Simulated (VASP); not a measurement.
Write the native input for VASP 6.6.1 that does the following.

* Task: single point
* Functional: r2SCAN
* Potentials or basis: VASP PAW PBE potentials, release 64 (Ti_sv, Te)
* Cutoff: 550 eV
* k mesh: 6 × 6 × 4
* Occupations: methfessel-paxton, width 0.5 eV
* Spin: no spin polarisation
* Dipole correction: no
* Further INCAR settings: ALGO = Normal; EDIFF = 1e-06; NBANDS = 19

TiTe2:

```
CELL_PARAMETERS angstrom
3.79038 0.00000 0.00000
-1.89519 3.28257 0.00000
0.00000 0.00000 6.55589
ATOMIC_POSITIONS crystal
Ti 0.00000 0.00000 0.00000
Te 0.66667 0.33333 0.25780
Te 0.33333 0.66667 0.74220
```

These files were run (other wordings do the same):

POSCAR

```
TiTe2
1.0
    3.7903815437      0.0000000000      0.0000000000
   -1.8951907719      3.2825667069      0.0000000000
    0.0000000000      0.0000000000      6.5558879831
Ti Te
1 2
Direct
    0.0000000000      0.0000000000      0.0000000000
    0.6666666667      0.3333333333      0.2577957668
    0.3333333333      0.6666666667      0.7422042332
```

INCAR.step1

```
  PREC = Accurate
  ENCUT = 550
  ISMEAR = 1
  SIGMA = 0.5
  LREAL = False
  LASPH = True
  NELM = 120
  NBANDS = 19
  GGA = PE
  ALGO = Normal
  EDIFF = 1E-5
  LWAVE = True
  LCHARG = False
  GGA_COMPAT = False
```

INCAR.step2

```
  PREC = Accurate
  ENCUT = 550
  EDIFF = 1E-6
  ISMEAR = 1
  SIGMA = 0.5
  LREAL = False
  LASPH = True
  NELM = 120
  ALGO = Normal
  ISIF = 2
  LWAVE = False
  LCHARG = False
  METAGGA = R2SCAN
  LMIXTAU = True
  NBANDS = 19
  ISTART = 1
  GGA_COMPAT = False
```

KPOINTS

```
regular mesh
0
Gamma
  6 6 4
```

Potentials or basis: VASP PAW PBE potentials, release 64 (Ti_sv, Te).

Command:

```console
$ cat potpaw_PBE.64/Ti_sv/POTCAR potpaw_PBE.64/Te/POTCAR > POTCAR
$ cp INCAR.step1 INCAR
$ mpirun -np 1 vasp_std > vasp.out
$ cp INCAR.step2 INCAR
$ mpirun -np 1 vasp_std > vasp.out
```

It gave:

| Quantity | Value |
| --- | --- |
| Pressure | 1.0 GPa |
| Largest force | 0.027 eV/Å |
| Band gap on the k mesh | zero (bands 12 and 13 overlap by 0.58 eV) |

Caveat: the PAW data sets were made with another functional, which shifts forces and pressure a little; spin-orbit coupling is left out, which moves the levels of the heavy elements.

It took 3.5 min on 1 thread of Intel Xeon 8481C (shared host), peak memory 0.23 GiB.
